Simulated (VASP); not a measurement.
# BaIrO3 (Pm-3m) in VASP: single point with LDA+U

Aim: the single point of BaIrO3 with LDA+U.

All numbers are computed with VASP 6.6.1; they aren't measurements. Logs are shortened: lines on timing, memory, paths and dates and some standing lists are left out, and cuts for length are marked.

### 1 The cell of the first run

It takes space group Pm-3m (No. 221, cubic). Conventional cell: a = 4.101 Å, b = 4.101 Å, c = 4.101 Å, α = 90.00°, β = 90.00°, γ = 90.00°. Ba (site symmetry m-3m) has 12 O at 2.90 Å and 8 Ir at 3.55 Å within 3.8 Å. Within 2.7 Å of Ir (site symmetry m-3m) lie 6 O at 2.05 Å. Within 2.7 Å of O (site symmetry 4/mmm) lie 2 Ir at 2.05 Å.

### 2 Single point, LDA+U, collinear spin

The input, INCAR:

```
SYSTEM = BaIrO3
PREC     = Accurate       ! precision mode
ENCUT    = 800            ! plane-wave cutoff, eV
EDIFF    = 1E-6           ! SCF threshold, eV
ISMEAR   = 0              ! smearing method
SIGMA    = 0.05           ! smearing width, eV
LREAL    = .False.        ! projectors in reciprocal space
LASPH    = .True.         ! aspherical terms in the spheres
NELM     = 300            ! most SCF steps
ALGO     = All            ! electronic algorithm
ISIF     = 2              ! what is computed and relaxed
LWAVE    = .False.        ! write WAVECAR
LCHARG   = .False.        ! write CHGCAR
ISPIN    = 2              ! spin polarisation
MAGMOM   = 0 5 0 0 0      ! initial moments
LORBIT   = 11             ! projections on sites
LMAXMIX  = 4              ! l up to which the mixer works
LDAU     = .True.         ! DFT+U
LDAUTYPE = 2            
LDAUL    = -1 2 -1        ! shell
LDAUU    = 0 3 0          ! U, eV
LDAUJ    = 0 0 0        
LDAUPRINT= 1            
GGA      = CA             ! functional
NBANDS   = 30             ! bands
GGA_COMPAT= .False.      
ISEARCH  = 1            
KPAR     = 4
```

The input, KPOINTS:

```
Automatic mesh
0
Gamma
  5 5 5
  0 0 0
```

The input, POSCAR:

```
BaIrO3
1.0
    4.1009020400      0.0000000000      0.0000000000
    0.0000000000      4.1009020400      0.0000000000
    0.0000000000      0.0000000000      4.1009020400
Ba Ir O
1 1 3
Direct
    0.0000000000      0.0000000000      0.0000000000
    0.5000000000      0.5000000000      0.5000000000
    0.0000000000      0.5000000000      0.5000000000
    0.5000000000      0.5000000000      0.0000000000
    0.5000000000      0.0000000000      0.5000000000
```

Potentials or basis: VASP PAW LDA potentials, release 64 (Ba_sv, Ir, O).

Command:

```bash
$ cat potpaw_LDA.64/Ba_sv/POTCAR potpaw_LDA.64/Ir/POTCAR potpaw_LDA.64/O/POTCAR > POTCAR
$ mpirun -np 4 vasp_std > vasp.out
```

OUTCAR:

```text
SYSTEM = BaIrO3
   PREC = Accurate
   ENCUT = 800
   EDIFF = 1E-6
   ISMEAR = 0
   LREAL = .False.
   LASPH = .True.
   NELM = 300
   ISIF = 2
   ISPIN = 2
   LORBIT = 11
   GGA = CA

 ion  position               nearest neighbor table
   1  0.000  0.000  0.000-   3 2.90   4 2.90   5 2.90   3 2.90   5 2.90   3 2.90   4 2.90   3 2.90
                             4 2.90   5 2.90   5 2.90   4 2.90   2 3.55   2 3.55   2 3.55   2 3.55
   2  0.500  0.500  0.500-   3 2.05   4 2.05   5 2.05   4 2.05   5 2.05   3 2.05   1 3.55   1 3.55
                             1 3.55   1 3.55   1 3.55   1 3.55   1 3.55   1 3.55
   3  0.000  0.500  0.500-   2 2.05   2 2.05   1 2.90   1 2.90   1 2.90   1 2.90
   4  0.500  0.500  0.000-   2 2.05   2 2.05   1 2.90   1 2.90   1 2.90   1 2.90
   5  0.500  0.000  0.500-   2 2.05   2 2.05   1 2.90   1 2.90   1 2.90   1 2.90

  LATTYP: Found a simple cubic cell.
 ALAT       =     4.1009020400

  Lattice vectors:

 A1 = (   4.1009020400,   0.0000000000,   0.0000000000)
 A2 = (   0.0000000000,   4.1009020400,   0.0000000000)
 A3 = (   0.0000000000,   0.0000000000,   4.1009020400)

Analysis of symmetry for initial positions (statically):
=====================================================================
 Subroutine PRICEL returns:
 Original cell was already a primitive cell.

 Routine SETGRP: Setting up the symmetry group for a
 simple cubic supercell.

 Subroutine GETGRP returns: Found 48 space group operations
 (whereof 48 operations were pure point group operations)
 out of a pool of 48 trial point group operations.

The static configuration has the point symmetry O_h .

Analysis of symmetry for dynamics (positions and initial velocities):
=====================================================================
 Subroutine PRICEL returns:
 Original cell was already a primitive cell.

 Routine SETGRP: Setting up the symmetry group for a
 simple cubic supercell.

 Subroutine GETGRP returns: Found 48 space group operations
 (whereof 48 operations were pure point group operations)
 out of a pool of 48 trial point group operations.

The dynamic configuration has the point symmetry O_h .

Analysis of structural, dynamic, and magnetic symmetry:
=====================================================================
 Subroutine PRICEL returns:
 Original cell was already a primitive cell.

 Routine SETGRP: Setting up the symmetry group for a
 simple cubic supercell.

 Subroutine GETGRP returns: Found 48 space group operations
 (whereof 48 operations were pure point group operations)
 out of a pool of 48 trial point group operations.

The overall configuration has the point symmetry O_h .

 Subroutine INISYM returns: Found 48 space group operations
 (whereof 48 operations are pure point group operations),
 and found     1 'primitive' translations

----------------------------------------------------------------------------------------

                                     Primitive cell

  volume of cell :      68.9665

  direct lattice vectors                    reciprocal lattice vectors
     4.100902040  0.000000000  0.000000000     0.243848790  0.000000000  0.000000000
     0.000000000  4.100902040  0.000000000     0.000000000  0.243848790  0.000000000
     0.000000000  0.000000000  4.100902040     0.000000000  0.000000000  0.243848790

  length of vectors
     4.100902040  4.100902040  4.100902040     0.243848790  0.243848790  0.243848790

  position of ions in fractional coordinates (direct lattice)
     0.000000000  0.000000000  0.000000000
     0.500000000  0.500000000  0.500000000
     0.000000000  0.500000000  0.500000000
     0.500000000  0.500000000  0.000000000
     0.500000000  0.000000000  0.500000000

  ion indices of the primitive-cell ions
   primitive index   ion index
                 1           1
                 2           2
                 3           3
[... 82 lines left out ...]
  Thomas-Fermi vector in A             =   2.459340
   LORBIT       =     11    0 simple, 1 ext, 2 COOP (PROOUT), +10 PAW based schemes
 LDA+U is selected, type is set to LDAUTYPE =  2
   angular momentum for each species LDAUL =    -1    2   -1
   U (eV)           for each species LDAUU =   0.0  3.0  0.0
   J (eV)           for each species LDAUJ =   0.0  0.0  0.0
   GGA     = CA    functional components
   LHFCALC =     F    Hartree Fock is set to
   AEXX    =    0.0000 exact exchange contribution
   IVDW    =     0    specifies the selected vdW correction
   LEPSILON=     F    determine dielectric tensor
   LRPA    =     F    only Hartree local field effects (RPA)
 spin polarized calculation
 Gauss-broadening in eV      SIGMA  =   0.05
  energy-cutoff  :      800.00
  volume of cell :       68.97
 maximum number of plane-waves:      3575
 NGX is ok and might be reduce to    40

atom =   2  type =  2  l = 2

 onsite density matrix

spin component  1

  0.9708 -0.0000 -0.0000  0.0000  0.0000
 -0.0000  0.9708 -0.0000  0.0000 -0.0000
 -0.0000 -0.0000  0.4826 -0.0000  0.0000
  0.0000  0.0000 -0.0000  0.9708  0.0000
  0.0000 -0.0000  0.0000  0.0000  0.4826

spin component  2

  0.7637 -0.0000 -0.0000 -0.0000 -0.0000
 -0.0000  0.7637 -0.0000 -0.0000 -0.0000
 -0.0000 -0.0000  0.4104 -0.0000  0.0000
 -0.0000 -0.0000 -0.0000  0.7637 -0.0000
 -0.0000 -0.0000  0.0000 -0.0000  0.4104

 occupancies and eigenvectors

  o =  0.4104  v =  0.0000  0.0000  0.0000  0.0000  0.0000  0.0000 -0.0000  0.1276  0.0000 -0.9918      0.0000  0.0000  0.0000  0.0000  0.0000  0.0000  0.0000  0.0000  0.0000  0.0000
  o =  0.4104  v =  0.0000  0.0000  0.0000  0.0000  0.0000  0.0000 -0.0000  0.9918 -0.0000  0.1276      0.0000  0.0000  0.0000  0.0000  0.0000  0.0000  0.0000  0.0000  0.0000  0.0000
  o =  0.4826  v =  0.0000 -0.0000 -0.2806  0.0000  0.9598  0.0000  0.0000  0.0000  0.0000  0.0000      0.0000  0.0000  0.0000  0.0000  0.0000  0.0000  0.0000  0.0000  0.0000  0.0000
  o =  0.4826  v =  0.0000  0.0000 -0.9598  0.0000 -0.2806  0.0000  0.0000  0.0000  0.0000  0.0000      0.0000  0.0000  0.0000  0.0000  0.0000  0.0000  0.0000  0.0000  0.0000  0.0000
  o =  0.7637  v =  0.0000  0.0000  0.0000  0.0000  0.0000  0.0000  0.3620 -0.0000 -0.9322 -0.0000      0.0000  0.0000  0.0000  0.0000  0.0000  0.0000  0.0000  0.0000  0.0000  0.0000
  o =  0.7637  v =  0.0000  0.0000  0.0000  0.0000  0.0000  0.0000 -0.9322  0.0000 -0.3620 -0.0000      0.0000  0.0000  0.0000  0.0000  0.0000  0.0000  0.0000  0.0000  0.0000  0.0000
  o =  0.7637  v =  0.0000  0.0000  0.0000  0.0000  0.0000  1.0000  0.0000  0.0000  0.0000  0.0000      0.0000  0.0000  0.0000  0.0000  0.0000  0.0000  0.0000  0.0000  0.0000  0.0000
  o =  0.9708  v =  1.0000  0.0000  0.0000  0.0000  0.0000  0.0000  0.0000  0.0000  0.0000  0.0000      0.0000  0.0000  0.0000  0.0000  0.0000  0.0000  0.0000  0.0000  0.0000  0.0000
  o =  0.9708  v =  0.0000 -0.9993  0.0000 -0.0377  0.0000  0.0000  0.0000  0.0000  0.0000  0.0000      0.0000  0.0000  0.0000  0.0000  0.0000  0.0000  0.0000  0.0000  0.0000  0.0000
  o =  0.9708  v =  0.0000  0.0377 -0.0000 -0.9993  0.0000  0.0000  0.0000  0.0000  0.0000  0.0000      0.0000  0.0000  0.0000  0.0000  0.0000  0.0000  0.0000  0.0000  0.0000  0.0000

 number of electron      37.0000004 magnetization       1.2194055

 Free energy of the ion-electron system (eV)
  ---------------------------------------------------
  ext. energy  EPLUGINS =         0.00000000
  ---------------------------------------------------
  free energy    TOTEN  =       -34.77475778 eV

  energy without entropy =      -34.77128921  energy(sigma->0) =      -34.77302350

 E-fermi :   4.0336     XC(G=0): -11.6500

 val. band max:        4.0335753273   @ k =   0.4000   0.0000   0.0000
 cond. band min:       4.0979678084   @ k =   0.4000   0.2000   0.2000
 fundamental gap:      0.0643924811
 Fermi energy:         4.0336214731

 spin component 1

 k-point     1 :       0.0000    0.0000    0.0000
  band No.  band energies     occupation
      1     -21.9223      1.00000
      2     -14.3853      1.00000
      3     -13.6250      1.00000
      4     -13.6250      1.00000
      5      -7.1266      1.00000
      6      -7.1266      1.00000
[... 319 lines left out ...]
     29      16.5684      0.00000
     30      17.2668      0.00000
 Fermi energy:         4.0336214731

 spin component 2

 k-point     1 :       0.0000    0.0000    0.0000
  band No.  band energies     occupation
      1     -21.9088      1.00000
      2     -14.1801      1.00000
      3     -13.3736      1.00000
      4     -13.3736      1.00000
      5      -7.1066      1.00000
      6      -7.1066      1.00000
[... 319 lines left out ...]
     29      16.7085      0.00000
     30      17.3735      0.00000

------------------------ aborting loop because EDIFF is reached ----------------------------------------

  FORCE on cell =-STRESS in cart. coord.  units (eV):
  Direction    XX          YY          ZZ          XY          YZ          ZX
  --------------------------------------------------------------------------------------
  -------------------------------------------------------------------------------------
  Total       -6.1287675     -6.1287675     -6.1287675      0.0000000     -0.0000000      0.0000000
  in kB     -142.3788710   -142.3788710   -142.3788710      0.0000000     -0.0000000      0.0000000
  external PRESSURE =    -142.3788710 kB  Pullay stress =       0.0000000 kB

 VOLUME and BASIS-vectors are now :
 -----------------------------------------------------------------------------
  energy-cutoff  :      800.00
  volume of cell :       68.97
      direct lattice vectors                 reciprocal lattice vectors
     4.100902040  0.000000000  0.000000000     0.243848790  0.000000000  0.000000000
     0.000000000  4.100902040  0.000000000     0.000000000  0.243848790  0.000000000
     0.000000000  0.000000000  4.100902040     0.000000000  0.000000000  0.243848790

 POSITION                                       TOTAL-FORCE (eV/Angst)
 -----------------------------------------------------------------------------------
      0.00000      0.00000      0.00000         0.000000      0.000000      0.000000
      2.05045      2.05045      2.05045         0.000000      0.000000      0.000000
      0.00000      2.05045      2.05045         0.000000      0.000000      0.000000
      2.05045      2.05045      0.00000         0.000000      0.000000      0.000000
      2.05045      0.00000      2.05045         0.000000      0.000000      0.000000
 -----------------------------------------------------------------------------------
    total drift:                                0.000000     -0.000000     -0.000000

  FREE ENERGIE OF THE ION-ELECTRON SYSTEM (eV)
  ---------------------------------------------------
  free  energy   TOTEN  =       -34.7747577815 eV

  energy  without entropy=      -34.7712943783  energy(sigma->0) =      -34.77302608

 total charge

# of ion       s       p       d       tot
------------------------------------------
    1        1.998   5.615   0.287   7.900
    2        0.530   0.690   6.927   8.147
    3        1.531   3.410   0.000   4.940
    4        1.531   3.410   0.000   4.940
    5        1.531   3.410   0.000   4.940
--------------------------------------------------
tot          7.120  16.534   7.214  30.868

 magnetization (x)

# of ion       s       p       d       tot
------------------------------------------
    1        0.001   0.011   0.004   0.016
    2       -0.000  -0.002   0.762   0.760
    3        0.004   0.125   0.000   0.129
    4        0.004   0.125   0.000   0.129
    5        0.004   0.125   0.000   0.129
--------------------------------------------------
tot          0.013   0.384   0.766   1.163
```

Run time: 1.9 min. Hardware: 4 MPI ranks of Intel Xeon Platinum 8259CL at 2.50GHz (Skylake/Cascade Lake), shared host; peak memory 0.31 GiB.

What came out:

```
Free energy                                           : -34.7748 eV
Pressure                                              : -14.2 GPa
Net moment                                            : 1.22 μB per cell
Site moments                                          : Ba +0.02; Ir +0.76; O +0.13 μB
Valence electrons inside the program's atomic spheres : Ba 7.90; Ir 8.15; O 4.94
```

Levels at points of the mesh, in eV from the Fermi level:
Spin up:
```csv
k point,band 15,band 16,band 17,band 18,band 19,band 20,band 21,band 22,band 23,band 24
"(0.00, 0.00, 0.00)",-2.51,-2.51,-1.90,-1.90,-1.90,-0.38,-0.38,3.67,3.67,4.16
```
Spin down:
```tsv
k point	band 15	band 16	band 17	band 18	band 19	band 20	band 21	band 22	band 23	band 24
(0.00, 0.00, 0.00)	-2.24	-2.24	-1.67	-1.67	-1.67	0.19	0.19	3.72	3.72	4.33
```

Eigenvalues of the final occupation matrices:
| site | spin | trace | eigenvalues |
| --- | --- | --- | --- |
| site 2 d | 1 | 3.88 | 0.48 0.48 0.97 0.97 0.97 |
| site 2 d | 2 | 3.11 | 0.41 0.41 0.76 0.76 0.76 |

Caveat: the cell stands under tension; spin-orbit coupling is left out, which moves the levels of the heavy elements.
